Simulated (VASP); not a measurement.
# MnO (Fm-3m) in VASP: settings compared

MnO is run at these levels: HF, B3LYP, r2SCAN-based global hybrid with 15 % exact exchange; tasks: single point, relaxation of cell and atoms.

Program: VASP 6.6.1. These are calculated values, not measurements. Logs are shortened: lines on timing, memory, paths and dates and some standing lists are left out, and cuts for length are marked.

## (1) The cell of the first run

Symmetry: Fm-3m, No. 225, cubic system. The conventional cell has a = 4.535 Å, b = 4.535 Å, c = 4.535 Å, α = 90.00°, β = 90.00°, γ = 90.00°. Within 3.0 Å of Mn (site symmetry m-3m) lie 6 O at 2.27 Å. Within 3.0 Å of O (site symmetry m-3m) lie 6 Mn at 2.27 Å.

## (2) Single point, HF, collinear spin, ferromagnetic start

Contents of POSCAR:

```
MnO
1.0
    0.0000000000      2.2675248097      2.2675248097
    2.2675248097      0.0000000000      2.2675248097
    2.2675248097      2.2675248097      0.0000000000
Mn O
1 1
Direct
    0.0000000000      0.0000000000      0.0000000000
    0.5000000000      0.5000000000      0.5000000000
```

Contents of INCAR.step1:

```
SYSTEM = MnO
PREC = Accurate
ENCUT = 520
EDIFF = 1E-5
ISMEAR = -1
SIGMA = 0.05
LREAL = .FALSE.
LASPH = .TRUE.
NELM = 150
ALGO = Normal
ISIF = 2
LWAVE = .TRUE.
LCHARG = .FALSE.
ISPIN = 2
MAGMOM = 4 0
LORBIT = 11
LMAXMIX = 4
NBANDS = 20
GGA = PE
```

Contents of INCAR.step2:

```
SYSTEM = MnO
PREC = Accurate
ENCUT = 520
EDIFF = 1E-6
ISMEAR = -1
SIGMA = 0.05
LREAL = .FALSE.
LASPH = .TRUE.
NELM = 150
ALGO = Normal
ISIF = 2
LWAVE = .FALSE.
LCHARG = .FALSE.
ISPIN = 2
MAGMOM = 4 0
LORBIT = 11
LMAXMIX = 4
GGA = PE
LHFCALC = .TRUE.
AEXX = 1.0
ALDAC = 0.0
AGGAC = 0.0
PRECFOCK = Normal
NBANDS = 20
ISTART = 1
```

Contents of KPOINTS:

```
Automatic mesh
0
G
  5 5 5
  0 0 0
```

Potentials or basis: VASP PAW PBE potentials, release 64 (Mn_pv, O).

The run is started by

```
> cat potpaw_PBE.64/Mn_pv/POTCAR potpaw_PBE.64/O/POTCAR > POTCAR
> cp INCAR.step1 INCAR
> mpirun -np 1 vasp_std > vasp.out
> cp INCAR.step2 INCAR
> mpirun -np 1 vasp_std > vasp.out
```

OUTCAR:

```text
SYSTEM = MnO
   PREC = Accurate
   ENCUT = 520
   EDIFF = 1E-6
   ISMEAR = -1
   LREAL = .FALSE.
   LASPH = .TRUE.
   NELM = 150
   ISIF = 2
   ISPIN = 2
   LORBIT = 11
   GGA = PE
   LHFCALC = .TRUE.
   AEXX = 1.0
   PRECFOCK = Normal
   ISTART = 1

 ion  position               nearest neighbor table
   1  0.000  0.000  0.000-   2 2.27   2 2.27   2 2.27   2 2.27   2 2.27   2 2.27
   2  0.500  0.500  0.500-   1 2.27   1 2.27   1 2.27   1 2.27   1 2.27   1 2.27

  LATTYP: Found a face centered cubic cell.
 ALAT       =     4.5350496194

  Lattice vectors:

 A1 = (   0.0000000000,   2.2675248097,   2.2675248097)
 A2 = (   2.2675248097,   0.0000000000,   2.2675248097)
 A3 = (   2.2675248097,   2.2675248097,   0.0000000000)

Analysis of symmetry for initial positions (statically):
=====================================================================
 Subroutine PRICEL returns:
 Original cell was already a primitive cell.

 Routine SETGRP: Setting up the symmetry group for a
 face centered cubic supercell.

 Subroutine GETGRP returns: Found 48 space group operations
 (whereof 48 operations were pure point group operations)
 out of a pool of 48 trial point group operations.

The static configuration has the point symmetry O_h .

Analysis of symmetry for dynamics (positions and initial velocities):
=====================================================================
 Subroutine PRICEL returns:
 Original cell was already a primitive cell.

 Routine SETGRP: Setting up the symmetry group for a
 face centered cubic supercell.

 Subroutine GETGRP returns: Found 48 space group operations
 (whereof 48 operations were pure point group operations)
 out of a pool of 48 trial point group operations.

The dynamic configuration has the point symmetry O_h .

Analysis of structural, dynamic, and magnetic symmetry:
=====================================================================
 Subroutine PRICEL returns:
 Original cell was already a primitive cell.

 Routine SETGRP: Setting up the symmetry group for a
 face centered cubic supercell.

 Subroutine GETGRP returns: Found 48 space group operations
 (whereof 48 operations were pure point group operations)
 out of a pool of 48 trial point group operations.

The overall configuration has the point symmetry O_h .

 Subroutine INISYM returns: Found 48 space group operations
 (whereof 48 operations are pure point group operations),
 and found     1 'primitive' translations

----------------------------------------------------------------------------------------

                                     Primitive cell

  volume of cell :      23.3177

  direct lattice vectors                    reciprocal lattice vectors
     0.000000000  2.267524810  2.267524810    -0.220504754  0.220504754  0.220504754
     2.267524810  0.000000000  2.267524810     0.220504754 -0.220504754  0.220504754
     2.267524810  2.267524810  0.000000000     0.220504754  0.220504754 -0.220504754

  length of vectors
     3.206764339  3.206764339  3.206764339     0.381925437  0.381925437  0.381925437

  position of ions in fractional coordinates (direct lattice)
     0.000000000  0.000000000  0.000000000
     0.500000000  0.500000000  0.500000000

  ion indices of the primitive-cell ions
   primitive index   ion index
                 1           1
                 2           2

----------------------------------------------------------------------------------------

 KPOINTS: Automatic mesh

Automatic generation of k-mesh.
 Grid dimensions read from file:
 generate k-points for:    5    5    5

 Generating k-lattice:

  Cartesian coordinates                     Fractional coordinates (reciprocal lattice)
    -0.044100951  0.044100951  0.044100951     0.200000000  0.000000000  0.000000000
     0.044100951 -0.044100951  0.044100951     0.000000000  0.200000000  0.000000000
     0.044100951  0.044100951 -0.044100951     0.000000000  0.000000000  0.200000000

  Length of vectors
     0.076385087  0.076385087  0.076385087

  Shift w.r.t. Gamma in fractional coordinates (k-lattice)
     0.000000000  0.000000000  0.000000000

 Subroutine IBZKPT returns following result:
 ===========================================

 Found     10 irreducible k-points:

 Following reciprocal coordinates:
            Coordinates               Weight
  0.000000  0.000000  0.000000      1.000000
  0.200000  0.000000  0.000000      8.000000
  0.400000  0.000000  0.000000      8.000000
  0.200000  0.200000  0.000000      6.000000
  0.400000  0.200000  0.000000     24.000000
 -0.400000  0.200000  0.000000     24.000000
 -0.200000  0.200000  0.000000     12.000000
  0.400000  0.400000  0.000000      6.000000
 -0.400000  0.400000  0.000000     12.000000
 -0.400000  0.400000  0.200000     24.000000
   k-points           NKPTS =     10   k-points in BZ     NKDIM =    125   number of bands    NBANDS=     20
   number of dos      NEDOS =    301   number of ions     NIONS =      2
   total plane-waves  NPLWV =  13824
   dimension x,y,z NGX =    24 NGY =   24 NGZ =   24
   dimension x,y,z NGXF=    48 NGYF=   48 NGZF=   48
   ions per type =               1   1
   NGX,Y,Z   is equivalent  to a cutoff of  12.44, 12.44, 12.44 a.u.
   NGXF,Y,Z  is equivalent  to a cutoff of  24.88, 24.88, 24.88 a.u.
 SYSTEM =  MnO
   PREC   = accura    normal or accurate (medium, high low for compatibility)
   ISTART =      1    job   : 0-new  1-cont  2-samecut
   ICHARG =      0    charge: 1-file 2-atom 10-const
   ISPIN  =      2    spin polarized calculation?
   LNONCOLLINEAR =      F non collinear calculations
   LSORBIT =      F    spin-orbit coupling
   LASPH  =      T    aspherical Exc in radial PAW
   ENCUT  =  520.0 eV  38.22 Ry    6.18 a.u.   5.96  5.96  5.96*2*pi/ulx,y,z
   NELM   =    150;   NELMIN=  2; NELMDL=  0     # of ELM steps
   EDIFF  = 0.1E-05   stopping-criterion for ELM
   LREAL  =      F    real-space projection
   EDIFFG = 0.1E-04   stopping-criterion for IOM
   NSW    =      0    number of steps for IOM
   IBRION =     -1    ionic relax: 0-MD 1-quasi-New 2-CG
   NFREE  =      0    steps in history (QN), initial steepest desc. (CG)
   ISIF   =      2    stress and relaxation
   ISYM   =      3    0-nonsym 1-usesym 2-fastsym
   POTIM  = 0.5000    time-step for ionic-motion
   TEBEG  =    0.0;   TEEND  =   0.0 temperature during run
   PSTRESS=    0.0 pullay stress
   NELECT =      19.0000    total number of electrons
   NUPDOWN=      -1.0000    fix difference up-down
   EMIN   =  10.00;   EMAX   =-10.00  energy-range for DOS
   EFERMI =   0.00;   METHOD = LEGACY
   ISMEAR =    -1;   SIGMA  =   0.05  broadening in eV -4-tet -1-fermi 0-gaus
   EFERMI_NEDOS =   21; number of points for ismear=-14 and -15
   IALGO  =     38    algorithm
   IMIX   =      1    mixing-type and parameters
     AMIX     =   0.40;   BMIX     =  1.00
     AMIX_MAG =   1.60;   BMIX_MAG =  1.00
  volume/ion in A,a.u.               =      11.66        78.68
  Fermi-wavevector in a.u.,A,eV,Ry     =   1.529082  2.889545 31.811652  2.338090
  Thomas-Fermi vector in A             =   2.636752
   LORBIT       =     11    0 simple, 1 ext, 2 COOP (PROOUT), +10 PAW based schemes
   GGA     = PE    functional components
   LHFCALC =     T    Hartree Fock is set to
   PRECFOCK=normal    Normal, Fast or Accurate (Low or Medium for compatibility)
   ENCUT4O =  -1.0   cutoff for four orbital integrals eV
   NKREDX  =     1    reduce k-point grid by
   NKREDY  =     1    reduce k-point grid by
   NKREDZ  =     1    reduce k-point grid by
   AEXX    =    1.0000 exact exchange contribution
   HFSCREEN=    0.0000 screening length (either q_TF or 0.3 A-1)
   HFSCREENC=   0.0000 screening length for correlation (either q_TF or 0.3 A-1)
   ENCUTFOCK=  -1.0 apply spherical cutoff to Coloumb kernel
   IVDW    =     0    specifies the selected vdW correction
   LEPSILON=     F    determine dielectric tensor
   LRPA    =     F    only Hartree local field effects (RPA)
 spin polarized calculation
  energy-cutoff  :      520.00
  volume of cell :       23.32
 maximum number of plane-waves:       635
  NGX = 18; NGY = 18; NGZ = 18

 number of electron      19.0000006 magnetization       4.9997910

 Free energy of the ion-electron system (eV)
  ---------------------------------------------------
  ext. energy  EPLUGINS =         0.00000000
  ---------------------------------------------------
  free energy    TOTEN  =       -52.54314031 eV

  energy without entropy =      -52.54314031  energy(sigma->0) =      -52.54314031

 E-fermi :   1.5368     XC(G=0):   0.0000

 val. band max:        0.3994164215   @ k =   0.4000   0.0000   0.0000
 cond. band min:      11.3255588941   @ k =   0.0000   0.0000   0.0000
 fundamental gap:     10.9261424725
 Fermi energy:         1.5368424249

 spin component 1

 k-point     1 :       0.0000    0.0000    0.0000
  band No.  band energies     occupation
      1     -62.3291      1.00000
      2     -62.3291      1.00000
      3     -62.3291      1.00000
      4     -23.7797      1.00000
      5      -5.4561      1.00000
      6      -5.4561      1.00000
[... 12 lines left out ...]
     19      33.4567      0.00000
     20      33.4567      0.00000

 k-point     2 :       0.2000    0.0000    0.0000
  band No.  band energies     occupation
      1     -62.3485      1.00000
      2     -62.3317      1.00000
      3     -62.3317      1.00000
      4     -23.4548      1.00000
      5      -6.2263      1.00000
      6      -6.2263      1.00000
[... 12 lines left out ...]
     19      31.9766      0.00000
     20      36.3053      0.00000
[... 142 lines left out ...]
      2     -62.3580      1.00000
      3     -62.3468      1.00000
      4     -22.7933      1.00000
      5      -6.3455      1.00000
      6      -6.1030      1.00000
[... 12 lines left out ...]
     19      39.0119      0.00000
     20      39.6288      0.00000

 k-point    10 :      -0.4000    0.4000    0.2000
  band No.  band energies     occupation
      1     -62.3703      1.00000
      2     -62.3581      1.00000
      3     -62.3458      1.00000
      4     -22.7854      1.00000
      5      -6.7894      1.00000
      6      -6.5986      1.00000
[... 12 lines left out ...]
     19      39.6875      0.00000
     20      40.1984      0.00000
 Fermi energy:         1.5368424249

 spin component 2

 k-point     1 :       0.0000    0.0000    0.0000
  band No.  band energies     occupation
      1     -48.9342      1.00000
      2     -48.9342      1.00000
      3     -48.9342      1.00000
      4     -23.0612      1.00000
      5      -0.7848      1.00000
      6      -0.7847      1.00000
[... 12 lines left out ...]
     19      35.5807      0.00000
     20      35.5807      0.00000

 k-point     2 :       0.2000    0.0000    0.0000
  band No.  band energies     occupation
      1     -48.9676      1.00000
      2     -48.9361      1.00000
      3     -48.9361      1.00000
      4     -22.7187      1.00000
      5      -2.6821      1.00000
      6      -1.2487      1.00000
[... 12 lines left out ...]
     19      36.0884      0.00000
     20      39.3873      0.00000
[... 143 lines left out ...]
      3     -48.9609      1.00000
      4     -21.9506      1.00000
      5      -4.2634      1.00000
      6      -3.0731      1.00000
[... 12 lines left out ...]
     19      40.7274      0.00000
     20      41.7832      0.00000

 k-point    10 :      -0.4000    0.4000    0.2000
  band No.  band energies     occupation
      1     -49.0027      1.00000
      2     -48.9811      1.00000
      3     -48.9583      1.00000
      4     -21.9597      1.00000
      5      -4.1926      1.00000
      6      -3.0356      1.00000
[... 12 lines left out ...]
     19      40.5353      0.00000
     20      42.1359      0.00000

------------------------ aborting loop because EDIFF is reached ----------------------------------------

  FORCE on cell =-STRESS in cart. coord.  units (eV):
  Direction    XX          YY          ZZ          XY          YZ          ZX
  --------------------------------------------------------------------------------------
  -------------------------------------------------------------------------------------
  Total       -0.1876701     -0.1876701     -0.1876701      0.0000000     -0.0000000      0.0000000
  in kB      -12.8949427    -12.8949427    -12.8949427      0.0000000     -0.0000000      0.0000000
  external PRESSURE =     -12.8949427 kB  Pullay stress =       0.0000000 kB

 VOLUME and BASIS-vectors are now :
 -----------------------------------------------------------------------------
  energy-cutoff  :      520.00
  volume of cell :       23.32
      direct lattice vectors                 reciprocal lattice vectors
     0.000000000  2.267524810  2.267524810    -0.220504754  0.220504754  0.220504754
     2.267524810  0.000000000  2.267524810     0.220504754 -0.220504754  0.220504754
     2.267524810  2.267524810  0.000000000     0.220504754  0.220504754 -0.220504754

 POSITION                                       TOTAL-FORCE (eV/Angst)
 -----------------------------------------------------------------------------------
      0.00000      0.00000      0.00000        -0.000000      0.000000      0.000000
      2.26752      2.26752      2.26752         0.000000     -0.000000     -0.000000
 -----------------------------------------------------------------------------------
    total drift:                                0.000000     -0.000000     -0.000000

  FREE ENERGIE OF THE ION-ELECTRON SYSTEM (eV)
  ---------------------------------------------------
  free  energy   TOTEN  =       -52.5431403136 eV

  energy  without entropy=      -52.5431403135  energy(sigma->0) =      -52.54314031

 total charge

# of ion       s       p       d       tot
------------------------------------------
    1        0.159   6.144   4.930  11.233
    2        1.560   3.579   0.000   5.139
--------------------------------------------------
tot          1.719   9.723   4.930  16.372

 magnetization (x)

# of ion       s       p       d       tot
------------------------------------------
    1        0.012   0.008   4.712   4.732
    2        0.017   0.104   0.000   0.121
--------------------------------------------------
tot          0.029   0.111   4.712   4.852
```

Wall time 14 min (1 thread of Intel Xeon 6975P-C (Granite Rapids), shared host); peak memory 0.16 GiB.

What came out:

* Free energy: -52.5431 eV
* Pressure: -1.3 GPa
* Band gap on the k mesh: 10.93 eV (least direct gap 12.11 eV)
* Net moment: 5.00 μB per cell
* Site moments: Mn +4.73; O +0.12 μB
* Valence electrons inside the program's atomic spheres: Mn 11.23; O 5.14

Levels at points of the mesh, in eV from the valence-band top:
Spin up:
```tsv
k point	band 9	band 10	band 11	band 12	band 13	band 14	band 15	band 16
(0.00, 0.00, 0.00)	-5.80	-2.07	-2.07	-2.07	10.93	26.09	28.35	28.35
```
Spin down:
```
           k point  band 3  band 4  band 5  band 6  band 7  band 8  band 9  band 10  band 11  band 12
(0.00, 0.00, 0.00)  -49.33  -23.46   -1.18   -1.18   -1.18   12.39   17.45    17.45    17.45    19.05
```

Caveat: the k points lie up to 0.48 Å⁻¹ apart; the PAW data sets were made with another functional, which shifts forces and pressure a little; an odd mesh through Γ misses points on the zone boundary, where band edges can lie; a cell with one magnetic atom can't hold antiferromagnetic order, which such compounds often take.

## (3) Single point, HF, collinear spin, ferromagnetic start

This run uses another cell than the first one, of 11.00 Å³/atom.

Contents of POSCAR:

```
MnO
1.0
    0.0000000000      2.2239077028      2.2239077028
    2.2239077028      0.0000000000      2.2239077028
    2.2239077028      2.2239077028      0.0000000000
Mn O
1 1
Direct
    0.0000000000      0.0000000000      0.0000000000
    0.5000000000      0.5000000000      0.5000000000
```

Contents of INCAR.step1:

```
PREC = Accurate ; ENCUT = 520
EDIFF = 1E-5 ; ISMEAR = -1
SIGMA = 0.05 ; LREAL = False
LASPH = True ; NELM = 150
ALGO = Normal ; ISIF = 2
LWAVE = True ; LCHARG = False
ISPIN = 2 ; MAGMOM = 4 0
LORBIT = 11 ; LMAXMIX = 4
NBANDS = 20 ; GGA = PE
```

Contents of INCAR.step2:

```
PREC = Accurate ; ENCUT = 520
EDIFF = 1E-6 ; ISMEAR = -1
SIGMA = 0.05 ; LREAL = False
LASPH = True ; NELM = 150
ALGO = Normal ; ISIF = 2
LWAVE = False ; LCHARG = False
ISPIN = 2 ; MAGMOM = 4 0
LORBIT = 11 ; LMAXMIX = 4
GGA = PE ; LHFCALC = True
AEXX = 1.0 ; ALDAC = 0.0
AGGAC = 0.0 ; PRECFOCK = Normal
NBANDS = 20 ; ISTART = 1
```

Contents of KPOINTS:

```
regular mesh
0
Gamma
  6 6 6
```

Potentials or basis: VASP PAW PBE potentials, release 64 (Mn_pv, O).

The run is started by

```
> cat potpaw_PBE.64/Mn_pv/POTCAR potpaw_PBE.64/O/POTCAR > POTCAR
> cp INCAR.step1 INCAR
> mpirun -np 1 vasp_std > vasp.out
> cp INCAR.step2 INCAR
> mpirun -np 1 vasp_std > vasp.out
```

Wall time 36 min (1 thread of Intel Xeon 6975P-C (Granite Rapids), shared host); peak memory 0.16 GiB.

The run converged. Its results:

```yaml
Free_energy: -52.4785 eV
Pressure: 9.0 GPa
Band_gap_on_the_k_mesh: 11.02 eV (least direct gap 12.66 eV)
Net_moment: 5.00 μB per cell
Site_moments: Mn +4.72; O +0.13 μB
Valence_electrons_inside_the_program's_atomic_spheres: Mn 11.29; O 5.17
```

Levels at points of the mesh, in eV from the valence-band top:
Spin up:
```
           k point  band 9  band 10  band 11  band 12  band 13  band 14  band 15  band 16
(0.00, 0.00, 0.00)   -6.03    -2.63    -2.63    -2.63    11.02    26.13    28.72    28.72
(0.50, 0.00, 0.00)   -5.28    -3.64     0.00     0.00    15.06    21.23    24.50    24.50
(0.50, 0.50, 0.00)   -5.01    -5.01    -4.00    -4.00    17.42    20.99    21.65    27.67
```
Spin down:
```tsv
k point	band 4	band 5	band 6	band 7	band 8	band 9	band 10	band 11
(0.00, 0.00, 0.00)	-24.18	-1.64	-1.64	-1.64	12.55	17.16	17.16	17.16
(0.50, 0.00, 0.00)	-22.97	-6.58	-3.03	-3.03	16.34	18.68	20.20	20.20
(0.50, 0.50, 0.00)	-23.01	-5.69	-3.01	-3.01	13.39	18.66	20.29	21.42
```

Caveat: the cell stands under pressure; the PAW data sets were made with another functional, which shifts forces and pressure a little; a cell with one magnetic atom can't hold antiferromagnetic order, which such compounds often take.

[end of part 1 of 2]
